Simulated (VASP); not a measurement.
# Cs (Im-3m) in VASP: a series of runs

The runs below take Cs through single point, with r2SCAN.

Everything below comes from runs of VASP 6.6.1. Logs are shortened: lines on timing, memory, paths and dates and some standing lists are left out, and cuts for length are marked.

**1. The cell of the first run**

The structure is cubic, space group Im-3m (No. 229). Conventional cell: a = 6.270 Å, b = 6.270 Å, c = 6.270 Å, α = 90.00°, β = 90.00°, γ = 90.00°.

**2. Single point, r2SCAN**

The input, POSCAR:

```
Cs
1.0
   -3.1348857123      3.1348857123      3.1348857123
    3.1348857123     -3.1348857123      3.1348857123
    3.1348857123      3.1348857123     -3.1348857123
Cs
1
Direct
    0.0000000000      0.0000000000      0.0000000000
```

The input, INCAR.step1:

```
SYSTEM = Cs
PREC     = Accurate       ! precision mode
ENCUT    = 520            ! plane-wave cutoff, eV
ISMEAR   = 1              ! smearing method
SIGMA    = 1.0            ! smearing width, eV
LREAL    = .FALSE.        ! projectors in reciprocal space
LASPH    = .TRUE.         ! aspherical terms in the spheres
NELM     = 60             ! most SCF steps
NBANDS   = 10             ! bands
GGA      = PE             ! functional
ALGO     = Normal         ! electronic algorithm
EDIFF    = 1E-4           ! SCF threshold, eV
LWAVE    = .TRUE.         ! write WAVECAR
LCHARG   = .FALSE.        ! write CHGCAR
```

The input, INCAR.step2:

```
SYSTEM = Cs
PREC     = Accurate       ! precision mode
ENCUT    = 520            ! plane-wave cutoff, eV
EDIFF    = 1E-7           ! SCF threshold, eV
ISMEAR   = 1              ! smearing method
SIGMA    = 1.0            ! smearing width, eV
LREAL    = .FALSE.        ! projectors in reciprocal space
LASPH    = .TRUE.         ! aspherical terms in the spheres
NELM     = 60             ! most SCF steps
ALGO     = Normal         ! electronic algorithm
ISIF     = 2              ! what is computed and relaxed
LWAVE    = .FALSE.        ! write WAVECAR
LCHARG   = .FALSE.        ! write CHGCAR
METAGGA  = R2SCAN         ! meta-GGA
LMIXTAU  = .TRUE.       
NBANDS   = 10             ! bands
ISTART   = 1
```

The input, KPOINTS:

```
regular mesh
0
G
  7 7 7
  0 0 0
```

Potentials or basis: VASP PAW PBE potentials, release 64 (Cs_sv).

The run is started by

```sh
> cat potpaw_PBE.64/Cs_sv/POTCAR > POTCAR
> cp INCAR.step1 INCAR
> mpirun -np 1 vasp_std > vasp.out
> cp INCAR.step2 INCAR
> mpirun -np 1 vasp_std > vasp.out
```

OUTCAR:

```text
SYSTEM = Cs
   PREC = Accurate
   ENCUT = 520
   EDIFF = 1E-7
   ISMEAR = 1
   LREAL = .FALSE.
   LASPH = .TRUE.
   NELM = 60
   ISIF = 2
   METAGGA = R2SCAN
   ISTART = 1

 ion  position               nearest neighbor table
   1  0.000  0.000  0.000-

  LATTYP: Found a body centered cubic cell.
 ALAT       =     6.2697714246

  Lattice vectors:

 A1 = (  -3.1348857123,   3.1348857123,   3.1348857123)
 A2 = (   3.1348857123,  -3.1348857123,   3.1348857123)
 A3 = (   3.1348857123,   3.1348857123,  -3.1348857123)

Analysis of symmetry for initial positions (statically):
=====================================================================
 Subroutine PRICEL returns:
 Original cell was already a primitive cell.

 Routine SETGRP: Setting up the symmetry group for a
 body centered cubic supercell.

 Subroutine GETGRP returns: Found 48 space group operations
 (whereof 48 operations were pure point group operations)
 out of a pool of 48 trial point group operations.

The static configuration has the point symmetry O_h .

Analysis of symmetry for dynamics (positions and initial velocities):
=====================================================================
 Subroutine PRICEL returns:
 Original cell was already a primitive cell.

 Routine SETGRP: Setting up the symmetry group for a
 body centered cubic supercell.

 Subroutine GETGRP returns: Found 48 space group operations
 (whereof 48 operations were pure point group operations)
 out of a pool of 48 trial point group operations.

The dynamic configuration has the point symmetry O_h .

 Subroutine INISYM returns: Found 48 space group operations
 (whereof 48 operations are pure point group operations),
 and found     1 'primitive' translations

----------------------------------------------------------------------------------------

                                     Primitive cell

  volume of cell :     123.2325

  direct lattice vectors                    reciprocal lattice vectors
    -3.134885712  3.134885712  3.134885712     0.000000000  0.159495448  0.159495448
     3.134885712 -3.134885712  3.134885712     0.159495448  0.000000000  0.159495448
     3.134885712  3.134885712 -3.134885712     0.159495448  0.159495448  0.000000000

  length of vectors
     5.429781330  5.429781330  5.429781330     0.225560625  0.225560625  0.225560625

  position of ions in fractional coordinates (direct lattice)
     0.000000000  0.000000000  0.000000000

  ion indices of the primitive-cell ions
   primitive index   ion index
                 1           1

----------------------------------------------------------------------------------------

 KPOINTS: regular mesh

Automatic generation of k-mesh.
 Grid dimensions read from file:
 generate k-points for:    7    7    7

 Generating k-lattice:

  Cartesian coordinates                     Fractional coordinates (reciprocal lattice)
     0.000000000  0.022785064  0.022785064     0.142857143  0.000000000  0.000000000
     0.022785064  0.000000000  0.022785064     0.000000000  0.142857143  0.000000000
     0.022785064  0.022785064  0.000000000     0.000000000  0.000000000  0.142857143

  Length of vectors
     0.032222946  0.032222946  0.032222946

  Shift w.r.t. Gamma in fractional coordinates (k-lattice)
     0.000000000  0.000000000  0.000000000

 Subroutine IBZKPT returns following result:
 ===========================================

 Found     20 irreducible k-points:

 Following reciprocal coordinates:
            Coordinates               Weight
  0.000000  0.000000  0.000000      1.000000
  0.142857  0.000000  0.000000     12.000000
  0.285714  0.000000  0.000000     12.000000
  0.428571  0.000000  0.000000     12.000000
  0.142857  0.142857  0.000000     24.000000
  0.285714  0.142857 -0.000000     48.000000
[... 12 lines left out ...]
 -0.428571 -0.428571  0.285714      8.000000
 -0.428571  0.428571  0.428571      6.000000
   k-points           NKPTS =     20   k-points in BZ     NKDIM =     20   number of bands    NBANDS=     10
   number of dos      NEDOS =    301   number of ions     NIONS =      1
   total plane-waves  NPLWV =  64000
   dimension x,y,z NGX =    40 NGY =   40 NGZ =   40
   dimension x,y,z NGXF=    80 NGYF=   80 NGZF=   80
   ions per type =               1
   NGX,Y,Z   is equivalent  to a cutoff of  12.25, 12.25, 12.25 a.u.
   NGXF,Y,Z  is equivalent  to a cutoff of  24.49, 24.49, 24.49 a.u.
 SYSTEM =  Cs
   PREC   = accura    normal or accurate (medium, high low for compatibility)
   ISTART =      1    job   : 0-new  1-cont  2-samecut
   ICHARG =      0    charge: 1-file 2-atom 10-const
   ISPIN  =      1    spin polarized calculation?
   LNONCOLLINEAR =      F non collinear calculations
   LSORBIT =      F    spin-orbit coupling
   LASPH  =      T    aspherical Exc in radial PAW
   ENCUT  =  520.0 eV  38.22 Ry    6.18 a.u.  10.10 10.10 10.10*2*pi/ulx,y,z
   NELM   =     60;   NELMIN=  2; NELMDL=  0     # of ELM steps
   EDIFF  = 0.1E-06   stopping-criterion for ELM
   LREAL  =      F    real-space projection
   EDIFFG = 0.1E-05   stopping-criterion for IOM
   NSW    =      0    number of steps for IOM
   IBRION =     -1    ionic relax: 0-MD 1-quasi-New 2-CG
   NFREE  =      0    steps in history (QN), initial steepest desc. (CG)
   ISIF   =      2    stress and relaxation
   ISYM   =      2    0-nonsym 1-usesym 2-fastsym
   POTIM  = 0.5000    time-step for ionic-motion
   TEBEG  =    0.0;   TEEND  =   0.0 temperature during run
   PSTRESS=    0.0 pullay stress
   NELECT =       9.0000    total number of electrons
   NUPDOWN=      -1.0000    fix difference up-down
   EMIN   =  10.00;   EMAX   =-10.00  energy-range for DOS
   EFERMI =   0.00;   METHOD = LEGACY
   ISMEAR =     1;   SIGMA  =   1.00  broadening in eV -4-tet -1-fermi 0-gaus
   EFERMI_NEDOS =   21; number of points for ismear=-14 and -15
   IALGO  =     38    algorithm
   IMIX   =      4    mixing-type and parameters
     AMIX     =   0.40;   BMIX     =  1.00
     AMIX_MAG =   1.60;   BMIX_MAG =  1.00
  volume/ion in A,a.u.               =     123.23       831.61
  Fermi-wavevector in a.u.,A,eV,Ry     =   0.684301  1.293142  6.371174  0.468268
  Thomas-Fermi vector in A             =   1.763915
   LORBIT       =      0    0 simple, 1 ext, 2 COOP (PROOUT), +10 PAW based schemes
   METAGGA = R2SCAN    functional components
   LHFCALC =     F    Hartree Fock is set to
   AEXX    =    0.0000 exact exchange contribution
   IVDW    =     0    specifies the selected vdW correction
   LEPSILON=     F    determine dielectric tensor
   LRPA    =     F    only Hartree local field effects (RPA)
 non-spin polarized calculation
 Methfessel and Paxton  Order N= 1 SIGMA  =   1.00
  energy-cutoff  :      520.00
  volume of cell :      123.23
 maximum number of plane-waves:      3337
   NGX = 21   NGY = 21   NGZ = 21

 number of electron       8.9999999 magnetization

 Free energy of the ion-electron system (eV)
  ---------------------------------------------------
  ext. energy  EPLUGINS =         0.00000000
  ---------------------------------------------------
  free energy    TOTEN  =       -25.00914659 eV

  energy without entropy =      -25.02587583  energy(sigma->0) =      -25.01472300

 E-fermi :   0.3751     XC(G=0):  -5.4582

 val. band max:        0.3405942649   @ k =  -0.2857   0.4286   0.1429
 cond. band min:       0.4533229234   @ k =  -0.4286   0.4286   0.1429
 fundamental gap:      0.1127286585
 Fermi energy:         0.3751339845

 k-point     1 :       0.0000    0.0000    0.0000
  band No.  band energies     occupation
      1     -24.4692      2.00000
      2     -10.8436      2.00000
      3     -10.8436      2.00000
      4     -10.8436      2.00000
      5      -1.3376      2.03600
      6       3.1438     -0.00064
      7       3.1438     -0.00064
      8       3.1438     -0.00064
      9       3.9658     -0.00000
     10       3.9658     -0.00000

 k-point     2 :       0.1429    0.0000    0.0000
  band No.  band energies     occupation
      1     -24.4682      2.00000
      2     -10.8649      2.00000
      3     -10.8503      2.00000
      4     -10.8436      2.00000
      5      -1.1173      2.05597
      6       2.8350     -0.00277
      7       2.9000     -0.00207
      8       3.3601     -0.00020
      9       3.7394     -0.00002
     10       3.9202     -0.00001

 k-point     3 :       0.2857    0.0000    0.0000
  band No.  band energies     occupation
      1     -24.4659      2.00000
      2     -10.9117      2.00000
      3     -10.8654      2.00000
      4     -10.8438      2.00000
      5      -0.5130      2.01856
      6       2.0384     -0.04035
      7       2.5034     -0.01034
      8       3.8727     -0.00001
      9       3.9680     -0.00000
     10       3.9896     -0.00000

 k-point     4 :       0.4286    0.0000    0.0000
  band No.  band energies     occupation
      1     -24.4642      2.00000
      2     -10.9483      2.00000
      3     -10.8775      2.00000
      4     -10.8439      2.00000
      5       0.2747      1.16906
      6       1.3111     -0.03428
      7       2.2622     -0.02263
      8       3.8834     -0.00001
      9       4.2764     -0.00000
     10       4.9486     -0.00000
[... 170 lines left out ...]
 k-point    18 :      -0.4286    0.4286    0.2857
  band No.  band energies     occupation
      1     -24.4617      2.00000
      2     -10.9296      2.00000
      3     -10.9027      2.00000
      4     -10.8918      2.00000
      5       0.8104      0.33501
      6       1.3204     -0.03695
      7       2.6549     -0.00585
      8       2.8590     -0.00249
      9       3.6915     -0.00003
     10       4.7576     -0.00000

 k-point    19 :      -0.4286   -0.4286    0.2857
  band No.  band energies     occupation
      1     -24.4609      2.00000
      2     -10.9225      2.00000
      3     -10.9225      2.00000
      4     -10.8948      2.00000
      5       1.1334      0.04282
      6       1.1334      0.04282
      7       2.3597     -0.01680
      8       3.5146     -0.00008
      9       3.5146     -0.00008
     10       4.8371     -0.00000

 k-point    20 :      -0.4286    0.4286    0.4286
  band No.  band energies     occupation
      1     -24.4603      2.00000
      2     -10.9203      2.00000
      3     -10.9165      2.00000
      4     -10.9165      2.00000
      5       1.0268      0.11632
      6       1.1549      0.03064
      7       3.2252     -0.00042
      8       3.2872     -0.00030
      9       3.2872     -0.00030
     10       4.8519     -0.00000

------------------------ aborting loop because EDIFF is reached ----------------------------------------

  FORCE on cell =-STRESS in cart. coord.  units (eV):
  Direction    XX          YY          ZZ          XY          YZ          ZX
  --------------------------------------------------------------------------------------
  -------------------------------------------------------------------------------------
  Total       -0.0094161     -0.0094161     -0.0094161      0.0000000      0.0000000     -0.0000000
  in kB       -0.1224217     -0.1224217     -0.1224217      0.0000000      0.0000000     -0.0000000
  external PRESSURE =      -0.1224217 kB  Pullay stress =       0.0000000 kB

 VOLUME and BASIS-vectors are now :
 -----------------------------------------------------------------------------
  energy-cutoff  :      520.00
  volume of cell :      123.23
      direct lattice vectors                 reciprocal lattice vectors
    -3.134885712  3.134885712  3.134885712     0.000000000  0.159495448  0.159495448
     3.134885712 -3.134885712  3.134885712     0.159495448  0.000000000  0.159495448
     3.134885712  3.134885712 -3.134885712     0.159495448  0.159495448  0.000000000

 POSITION                                       TOTAL-FORCE (eV/Angst)
 -----------------------------------------------------------------------------------
      0.00000      0.00000      0.00000         0.000000      0.000000      0.000000
 -----------------------------------------------------------------------------------
    total drift:                               -0.000000      0.000000     -0.000000

  FREE ENERGIE OF THE ION-ELECTRON SYSTEM (eV)
  ---------------------------------------------------
  free  energy   TOTEN  =       -25.0091465873 eV

  energy  without entropy=      -25.0258758311  energy(sigma->0) =      -25.01472300
```

Run time: 2.1 min. Hardware: 1 thread of Intel Xeon 8481C, shared host; peak memory 0.26 GiB.

Results:

```
Free energy            : -25.0091 eV
Pressure               : 0.0 GPa
Band gap on the k mesh : zero (an odd number of electrons rules out a gap without spin polarisation)
```

Caveat: so wide a smearing shifts energies and pressures; the PAW data sets were made with another functional, which shifts forces and pressure a little; spin-orbit coupling is left out, which moves the levels of the heavy elements.

**3. Single point, r2SCAN**

POSCAR is that of step 2.

The input, INCAR.step1:

```
SYSTEM = Cs
PREC = Accurate
ENCUT = 520
ISMEAR = -1
SIGMA = 0.1
LREAL = .False.
LASPH = .True.
NELM = 80
NBANDS = 10
GGA = PE
ALGO = Normal
EDIFF = 1E-4
LWAVE = .True.
LCHARG = .False.
```

The input, INCAR.step2:

```
SYSTEM = Cs
PREC = Accurate
ENCUT = 520
EDIFF = 1E-7
ISMEAR = -1
SIGMA = 0.1
LREAL = .False.
LASPH = .True.
NELM = 80
ALGO = Normal
ISIF = 2
LWAVE = .False.
LCHARG = .False.
METAGGA = R2SCAN
LMIXTAU = .True.
NBANDS = 10
ISTART = 1
```

The input, KPOINTS:

```
regular mesh
0
Gamma
  8 8 8
  0 0 0
```

Potentials or basis: VASP PAW PBE potentials, release 64 (Cs_sv).

The run is started by

```sh
> cat potpaw_PBE.64/Cs_sv/POTCAR > POTCAR
> cp INCAR.step1 INCAR
> mpirun -np 1 vasp_std > vasp.out
> cp INCAR.step2 INCAR
> mpirun -np 1 vasp_std > vasp.out
```

OUTCAR:

```text
SYSTEM = Cs
   PREC = Accurate
   ENCUT = 520
   EDIFF = 1E-7
   ISMEAR = -1
   LREAL = .False.
   LASPH = .True.
   NELM = 80
   ISIF = 2
   METAGGA = R2SCAN
   ISTART = 1

 ion  position               nearest neighbor table
   1  0.000  0.000  0.000-

  LATTYP: Found a body centered cubic cell.
 ALAT       =     6.2697714246

  Lattice vectors:

 A1 = (  -3.1348857123,   3.1348857123,   3.1348857123)
 A2 = (   3.1348857123,  -3.1348857123,   3.1348857123)
[... 489 lines left out ...]
      9       3.7092      0.00000
     10       4.4378      0.00000

 [... further k-points ...]

------------------------ aborting loop because EDIFF is reached ----------------------------------------

  FORCE on cell =-STRESS in cart. coord.  units (eV):
  Direction    XX          YY          ZZ          XY          YZ          ZX
  --------------------------------------------------------------------------------------
  -------------------------------------------------------------------------------------
  Total       -0.0008327     -0.0008327     -0.0008327      0.0000000      0.0000000     -0.0000000
  in kB       -0.0108259     -0.0108259     -0.0108259      0.0000000      0.0000000     -0.0000000
  external PRESSURE =      -0.0108259 kB  Pullay stress =       0.0000000 kB

 VOLUME and BASIS-vectors are now :
 -----------------------------------------------------------------------------
  energy-cutoff  :      520.00
  volume of cell :      123.23
      direct lattice vectors                 reciprocal lattice vectors
    -3.134885712  3.134885712  3.134885712     0.000000000  0.159495448  0.159495448
     3.134885712 -3.134885712  3.134885712     0.159495448  0.000000000  0.159495448
     3.134885712  3.134885712 -3.134885712     0.159495448  0.159495448  0.000000000

 POSITION                                       TOTAL-FORCE (eV/Angst)
 -----------------------------------------------------------------------------------
      0.00000      0.00000      0.00000         0.000000      0.000000      0.000000
 -----------------------------------------------------------------------------------
    total drift:                               -0.000000     -0.000000     -0.000000

  FREE ENERGIE OF THE ION-ELECTRON SYSTEM (eV)
  ---------------------------------------------------
  free  energy   TOTEN  =       -25.0368214848 eV

  energy  without entropy=      -24.9959267673  energy(sigma->0) =      -25.01637413
```

Run time: 2.5 min. Hardware: 1 thread of AMD EPYC 7R43 (Zen 3), shared host; peak memory 0.23 GiB.

What came out:

```
Free energy            : -25.0368 eV
Pressure               : 0.0 GPa
Band gap on the k mesh : zero (an odd number of electrons rules out a gap without spin polarisation)
```

Levels at points of the mesh, in eV from the Fermi level:
| k point | band 1 | band 2 | band 3 | band 4 | band 5 | band 6 | band 7 | band 8 |
| --- | --- | --- | --- | --- | --- | --- | --- | --- |
| (0.00, 0.00, 0.00) | -24.84 | -11.21 | -11.21 | -11.21 | -1.71 | 2.77 | 2.77 | 2.77 |
| (0.50, 0.00, 0.00) | -24.83 | -11.32 | -11.25 | -11.21 | 0.13 | 0.73 | 1.86 | 3.48 |
| (0.50, 0.50, 0.50) | -24.83 | -11.29 | -11.29 | -11.29 | 0.71 | 0.71 | 3.08 | 3.08 |

Caveat: the PAW data sets were made with another functional, which shifts forces and pressure a little; spin-orbit coupling is left out, which moves the levels of the heavy elements.

The gap in the log of VASP goes by the Fermi energy; the results here count the filled bands.